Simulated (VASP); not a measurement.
# Ga10SnO18 (a cell with a defect) in VASP: single point with PBE

Aim: the single point of Ga10SnO18 (a cell with a defect) with PBE.

Program: VASP 6.6.1. These are calculated values, not measurements. Logs are shortened: lines on timing, memory, paths and dates and some standing lists are left out, and cuts for length are marked.

### 1 The cell of the first run

The cell holds a defect, 29 atoms: a = 9.250 Å, b = 5.877 Å, c = 6.416 Å, α = 103.29°, β = 103.90°, γ = 90.00°.

### 2 Single point, PBE

Input file INCAR:

```
ALGO     = Normal         # electronic algorithm
EDIFF    = 1E-6           # SCF threshold, eV
ENCUT    = 520            # plane-wave cutoff, eV
GGA      = PE             # functional
GGA_COMPAT= F            
ISIF     = 2              # what is computed and relaxed
ISMEAR   = -1             # smearing method
LASPH    = T              # aspherical terms in the spheres
LCHARG   = F              # write CHGCAR
LREAL    = F              # projectors in reciprocal space
LWAVE    = F              # write WAVECAR
NBANDS   = 146            # bands
NELECT   = 254.0        
NELM     = 120            # most SCF steps
PREC     = Accurate       # precision mode
SIGMA    = 0.01           # smearing width, eV
```

Input file KPOINTS:

```
Automatic mesh
0
Gamma
  2 2 2
  0.5 0.5 0.5
```

Input file POSCAR:

```
Ga10SnO18
1.0
    0.0000000000      9.2496621800      0.0000000000
   -1.3977182400      0.0000000000      5.7085775500
    6.2279771500     -1.5416103600      0.0067278600
Sn Ga O
1 10 18
Direct
    0.4369799200      0.6780232500      0.6819420700
    0.2068752800      0.3078782500      0.3113347200
    0.2962836400      0.1975266300      0.8098002400
    0.0336469100      0.7843981700      0.1943188500
    0.5509084400      0.3183715100      0.3063780800
    0.6377388900      0.2023150500      0.8213335600
    0.3517699300      0.8033607500      0.1819423500
    0.7984799500      0.6887490200      0.6912599000
    0.8900100100      0.3207506300      0.3304010500
    0.9622702500      0.1995861700      0.8144287300
    0.7001651200      0.7990047800      0.1913422800
    0.1641108300      0.7531689300      0.0200497100
    0.1604501300      0.2467251400      0.9818103600
    0.2829057700      0.4142557200      0.6384055800
    0.0505752000      0.5316728700      0.3200297700
    0.0499609000      0.1014659600      0.3354378600
    0.2865195600      0.9089177500      0.6308349400
    0.5000148100      0.7501399600      0.0212958800
    0.4942189100      0.2580481800      0.9833809000
    0.6063400200      0.4301066200      0.6527760800
    0.3933926100      0.5614604600      0.3342301200
    0.3867147900      0.1187381400      0.3130943600
    0.6157259700      0.8872154100      0.6765908600
    0.8345778500      0.7467593000      0.0154385200
    0.8283058600      0.2535511000      0.9985528000
    0.9171607800      0.4222228300      0.6489691500
    0.7163397000      0.5620986300      0.3424372600
    0.7127953000      0.1136229100      0.3140460700
    0.9149076700      0.9103478300      0.6369877700
```

Potentials or basis: VASP PAW PBE potentials, release 64 (Sn_d, Ga_d, O).

Command:

```bash
> cat potpaw_PBE.64/Sn_d/POTCAR potpaw_PBE.64/Ga_d/POTCAR potpaw_PBE.64/O/POTCAR > POTCAR
> mpirun -np 1 vasp_std > vasp.out
```

OUTCAR:

```text
EDIFF = 1E-6
   ENCUT = 520
   GGA = PE
   ISIF = 2
   ISMEAR = -1
   LASPH = T
   LREAL = F
   NELECT = 254.0
   NELM = 120
   PREC = Accurate

 ion  position               nearest neighbor table
   1  0.437  0.678  0.682-  17 1.97  14 2.03  18 2.06  23 2.07  21 2.12  20 2.15   2 3.18   5 3.20
                             3 3.32   8 3.33
   2  0.207  0.308  0.311-  16 1.95  15 1.96  14 1.99  13 2.00  22 2.00  21 2.24   1 3.18
   3  0.296  0.198  0.810-  17 1.81  13 1.84  14 1.85  19 1.89   1 3.32
   4  0.034  0.784  0.194-  12 1.81  15 1.84  16 1.86  24 1.90
   5  0.551  0.318  0.306-  28 1.92  22 1.93  19 1.96  27 2.03  21 2.05  20 2.10   1 3.20
   6  0.638  0.202  0.821-  25 1.84  23 1.86  19 1.86  20 1.89
   7  0.352  0.803  0.182-  12 1.78  22 1.84  18 1.89  21 1.89
   8  0.798  0.689  0.691-  29 1.83  26 1.92  24 1.97  23 2.05  27 2.13  20 2.27   1 3.33
   9  0.890  0.321  0.330-  26 1.95  15 1.96  16 1.96  28 2.01  25 2.01  27 2.15
  10  0.962  0.200  0.814-  29 1.80  26 1.85  13 1.87  25 1.89
  11  0.700  0.799  0.191-  28 1.83  24 1.85  27 1.86  18 1.89
  12  0.164  0.753  0.020-   7 1.78   4 1.81
  13  0.160  0.247  0.982-   3 1.84  10 1.87   2 2.00
  14  0.283  0.414  0.638-   3 1.85   2 1.99   1 2.03
  15  0.051  0.532  0.320-   4 1.84   2 1.96   9 1.96
  16  0.050  0.101  0.335-   4 1.86   2 1.95   9 1.96
  17  0.287  0.909  0.631-   3 1.81   1 1.97
  18  0.500  0.750  0.021-   7 1.89  11 1.89   1 2.06
  19  0.494  0.258  0.983-   6 1.86   3 1.89   5 1.96
  20  0.606  0.430  0.653-   6 1.89   5 2.10   1 2.15   8 2.27
  21  0.393  0.561  0.334-   7 1.89   5 2.05   1 2.12   2 2.24
  22  0.387  0.119  0.313-   7 1.84   5 1.93   2 2.00
  23  0.616  0.887  0.677-   6 1.86   8 2.05   1 2.07
  24  0.835  0.747  0.015-  11 1.85   4 1.90   8 1.97
  25  0.828  0.254  0.999-   6 1.84  10 1.89   9 2.01
  26  0.917  0.422  0.649-  10 1.85   8 1.92   9 1.95
  27  0.716  0.562  0.342-  11 1.86   5 2.03   8 2.13   9 2.15
  28  0.713  0.114  0.314-  11 1.83   5 1.92   9 2.01
  29  0.915  0.910  0.637-  10 1.80   8 1.83

  LATTYP: Found a triclinic cell.
 ALAT       =     5.8771994966
 B/A-ratio  =     1.6412011407
 C/A-ratio  =     2.7541529852
 COS(alpha) =     0.0064926560
 COS(beta)  =     0.5439765005
 COS(gamma) =     0.7621873503

  Lattice vectors:

 A1 = (   1.3977182400,   0.0000000000,  -5.7085775500)
 A2 = (   7.6256953900,  -1.5416103600,  -5.7018496900)
 A3 = (  -9.6605178200,  -6.1664414600, -11.4306108200)

Analysis of symmetry for initial positions (statically):
=====================================================================
 Subroutine PRICEL returns:
 Original cell was already a primitive cell.

 Routine SETGRP: Setting up the symmetry group for a
 triclinic supercell.

 Subroutine GETGRP returns: Found  1 space group operations
 (whereof  1 operations were pure point group operations)
 out of a pool of  2 trial point group operations.

The static configuration has the point symmetry C_1 .

Analysis of symmetry for dynamics (positions and initial velocities):
=====================================================================
 Subroutine PRICEL returns:
 Original cell was already a primitive cell.

 Routine SETGRP: Setting up the symmetry group for a
 triclinic supercell.

 Subroutine GETGRP returns: Found  1 space group operations
 (whereof  1 operations were pure point group operations)
 out of a pool of  2 trial point group operations.

The dynamic configuration has the point symmetry C_1 .

 Subroutine INISYM returns: Found  1 space group operations
 (whereof  1 operations are pure point group operations),
 and found     1 'primitive' translations

----------------------------------------------------------------------------------------

                                     Primitive cell

  volume of cell :     328.9392

  direct lattice vectors                    reciprocal lattice vectors
     0.000000000  9.249662180  0.000000000     0.026753887  0.108112056  0.006550563
    -1.397718240  0.000000000  5.708577550    -0.000189185  0.000000000  0.175128666
     6.227977150 -1.541610360  0.006727860     0.160523321  0.000000000  0.039303377

  length of vectors
     9.249662180  5.877199497  6.415941641     0.111565663  0.175128768  0.165264914

  position of ions in fractional coordinates (direct lattice)
     0.436979920  0.678023250  0.681942070
     0.206875280  0.307878250  0.311334720
     0.296283640  0.197526630  0.809800240
     0.033646910  0.784398170  0.194318850
     0.550908440  0.318371510  0.306378080
     0.637738890  0.202315050  0.821333560
[... 21 lines left out ...]
     0.712795300  0.113622910  0.314046070
     0.914907670  0.910347830  0.636987770

  ion indices of the primitive-cell ions
   primitive index   ion index
                 1           1
                 2           2
                 3           3
                 4           4
                 5           5
                 6           6
[... 21 lines left out ...]
                28          28
                29          29

----------------------------------------------------------------------------------------

 KPOINTS: Automatic mesh

Automatic generation of k-mesh.
 Grid dimensions read from file:
 generate k-points for:    2    2    2

 Generating k-lattice:

  Cartesian coordinates                     Fractional coordinates (reciprocal lattice)
     0.013376943  0.054056028  0.003275281     0.500000000  0.000000000  0.000000000
    -0.000094593  0.000000000  0.087564333     0.000000000  0.500000000  0.000000000
     0.080261660  0.000000000  0.019651688     0.000000000 -0.000000000  0.500000000

  Length of vectors
     0.055782831  0.087564384  0.082632457

  Shift w.r.t. Gamma in fractional coordinates (k-lattice)
     0.500000000  0.500000000  0.500000000

 Subroutine IBZKPT returns following result:
 ===========================================

 Found      4 irreducible k-points:

 Following reciprocal coordinates:
            Coordinates               Weight
  0.250000  0.250000  0.250000      2.000000
 -0.250000  0.250000  0.250000      2.000000
  0.250000 -0.250000  0.250000      2.000000
 -0.250000 -0.250000  0.250000      2.000000
   k-points           NKPTS =      4   k-points in BZ     NKDIM =      4   number of bands    NBANDS=    146
   number of dos      NEDOS =    301   number of ions     NIONS =     29
   total plane-waves  NPLWV = 161280
   dimension x,y,z NGX =    70 NGY =   48 NGZ =   48
   dimension x,y,z NGXF=   140 NGYF=   96 NGZF=   96
   ions per type =               1  10  18
   NGX,Y,Z   is equivalent  to a cutoff of  12.58, 13.58, 12.44 a.u.
   NGXF,Y,Z  is equivalent  to a cutoff of  25.16, 27.16, 24.87 a.u.
 SYSTEM =  unknown system
   PREC   = accura    normal or accurate (medium, high low for compatibility)
   ISTART =      0    job   : 0-new  1-cont  2-samecut
   ICHARG =      2    charge: 1-file 2-atom 10-const
   ISPIN  =      1    spin polarized calculation?
   LNONCOLLINEAR =      F non collinear calculations
   LSORBIT =      F    spin-orbit coupling
   LASPH  =      T    aspherical Exc in radial PAW
   ENCUT  =  520.0 eV  38.22 Ry    6.18 a.u.  17.20 10.93 11.93*2*pi/ulx,y,z
   NELM   =    120;   NELMIN=  2; NELMDL= -5     # of ELM steps
   EDIFF  = 0.1E-05   stopping-criterion for ELM
   LREAL  =      F    real-space projection
   EDIFFG = 0.1E-04   stopping-criterion for IOM
   NSW    =      0    number of steps for IOM
   IBRION =     -1    ionic relax: 0-MD 1-quasi-New 2-CG
   NFREE  =      0    steps in history (QN), initial steepest desc. (CG)
   ISIF   =      2    stress and relaxation
   ISYM   =      2    0-nonsym 1-usesym 2-fastsym
   POTIM  = 0.5000    time-step for ionic-motion
   TEBEG  =    0.0;   TEEND  =   0.0 temperature during run
   PSTRESS=    0.0 pullay stress
   NELECT =     254.0000    total number of electrons
   NUPDOWN=      -1.0000    fix difference up-down
   EMIN   =  10.00;   EMAX   =-10.00  energy-range for DOS
   EFERMI =   0.00;   METHOD = LEGACY
   ISMEAR =    -1;   SIGMA  =   0.01  broadening in eV -4-tet -1-fermi 0-gaus
   EFERMI_NEDOS =   21; number of points for ismear=-14 and -15
   IALGO  =     38    algorithm
   IMIX   =      4    mixing-type and parameters
     AMIX     =   0.40;   BMIX     =  1.00
     AMIX_MAG =   1.60;   BMIX_MAG =  1.00
  volume/ion in A,a.u.               =      11.34        76.54
  Fermi-wavevector in a.u.,A,eV,Ry     =   1.501922  2.838222 30.691630  2.255771
  Thomas-Fermi vector in A             =   2.613230
   LORBIT       =      0    0 simple, 1 ext, 2 COOP (PROOUT), +10 PAW based schemes
   GGA     = PE    functional components
   LHFCALC =     F    Hartree Fock is set to
   AEXX    =    0.0000 exact exchange contribution
   IVDW    =     0    specifies the selected vdW correction
   LEPSILON=     F    determine dielectric tensor
   LRPA    =     F    only Hartree local field effects (RPA)
 non-spin polarized calculation
  energy-cutoff  :      520.00
  volume of cell :      328.94
 maximum number of plane-waves:      8867
 NGX is ok and might be reduce to    70
   NGX = 35   NGY = 21   NGZ = 23

 number of electron     254.0000018 magnetization

 Free energy of the ion-electron system (eV)
  ---------------------------------------------------
  ext. energy  EPLUGINS =         0.00000000
  ---------------------------------------------------
  free energy    TOTEN  =      -161.91616545 eV

  energy without entropy =     -161.91616545  energy(sigma->0) =     -161.91616545

 E-fermi :   3.9869     XC(G=0): -11.2028

 val. band max:        3.7459152873   @ k =  -0.2500   0.2500   0.2500
 cond. band min:       6.7355618724   @ k =  -0.2500  -0.2500   0.2500
 fundamental gap:      2.9896465852
 Fermi energy:         3.9869298313

 k-point     1 :       0.2500    0.2500    0.2500
  band No.  band energies     occupation
      1     -17.3875      2.00000
      2     -17.3193      2.00000
      3     -16.7883      2.00000
      4     -16.7720      2.00000
      5     -16.7000      2.00000
      6     -15.3146      2.00000
[... 557 lines left out ...]
    138      10.5862      0.00000
    139      10.6749      0.00000
 [bands above 139 left out]

------------------------ aborting loop because EDIFF is reached ----------------------------------------

  FORCE on cell =-STRESS in cart. coord.  units (eV):
  Direction    XX          YY          ZZ          XY          YZ          ZX
  --------------------------------------------------------------------------------------
  -------------------------------------------------------------------------------------
  Total       28.7988032     29.0861504     33.5106545     -0.4066170      0.5033940     -0.7635828
  in kB      140.2714803    141.6710740    163.2216826     -1.9805257      2.4519015     -3.7192133
  external PRESSURE =     148.3880790 kB  Pullay stress =       0.0000000 kB

 VOLUME and BASIS-vectors are now :
 -----------------------------------------------------------------------------
  energy-cutoff  :      520.00
  volume of cell :      328.94
      direct lattice vectors                 reciprocal lattice vectors
     0.000000000  9.249662180  0.000000000     0.026753887  0.108112056  0.006550563
    -1.397718240  0.000000000  5.708577550    -0.000189185  0.000000000  0.175128666
     6.227977150 -1.541610360  0.006727860     0.160523321  0.000000000  0.039303377

 POSITION                                       TOTAL-FORCE (eV/Angst)
 -----------------------------------------------------------------------------------
      3.29943      2.99063      3.87514         0.004111      0.023944     -0.012240
      1.50866      1.43357      1.75964         0.004742      0.014978      0.006549
      4.76733      1.49213      1.13304        -0.019241     -0.028033     -0.009181
      0.11385      0.01166      4.47911         0.042597     -0.028035      0.021734
      1.46312      4.62340      1.81951         0.001199     -0.003090      0.010867
      4.83247      4.63269      1.16046        -0.003609     -0.007060     -0.028408
[... 21 lines left out ...]
      1.79706      6.10898      0.65074         0.005906     -0.026064     -0.037779
      2.69474      7.48060      5.20108        -0.053709      0.060355      0.025470
 -----------------------------------------------------------------------------------
    total drift:                                0.000730     -0.000824      0.000550

  FREE ENERGIE OF THE ION-ELECTRON SYSTEM (eV)
  ---------------------------------------------------
  free  energy   TOTEN  =      -161.9161654524 eV

  energy  without entropy=     -161.9161654524  energy(sigma->0) =     -161.91616545
```

Run time: 4.8 min. Hardware: 1 thread of Intel Xeon 6975P-C (Granite Rapids), shared host; peak memory 0.45 GiB.

Results:

```
Free energy   : -161.9162 eV
Largest force : 0.093 eV/Å
```

Forces in eV/Å, atoms in the order of the input:
```
Sn   0.004  0.024 -0.012
Ga   0.005  0.015  0.007
Ga  -0.019 -0.028 -0.009
Ga   0.043 -0.028  0.022
Ga   0.001 -0.003  0.011
Ga  -0.004 -0.007 -0.028
Ga   0.001  0.005  0.011
Ga  -0.007  0.002 -0.011
Ga   0.004 -0.008  0.008
Ga  -0.025  0.019 -0.032
Ga   0.018  0.026  0.038
O   -0.062  0.051 -0.016
O    0.037 -0.016  0.012
O    0.021 -0.041 -0.016
O    0.002 -0.016  0.020
O    0.011  0.012 -0.043
O   -0.017 -0.077  0.050
O    0.006  0.014 -0.008
O    0.009  0.008  0.008
O   -0.006  0.011  0.013
O   -0.011  0.010 -0.012
O    0.019 -0.017 -0.006
O   -0.010  0.013  0.016
O   -0.004 -0.004 -0.005
O    0.035  0.005  0.014
O   -0.012  0.010 -0.012
O    0.009 -0.013 -0.003
O    0.006 -0.026 -0.038
O   -0.054  0.060  0.025
```

Caveat: the k points lie up to 0.55 Å⁻¹ apart; the cell carries a net charge on a neutralising background, which shifts energy and pressure; the cell is charged against a uniform background, so pressure and absolute levels hang on convention; spin-orbit coupling is left out, which moves the levels of the heavy elements.
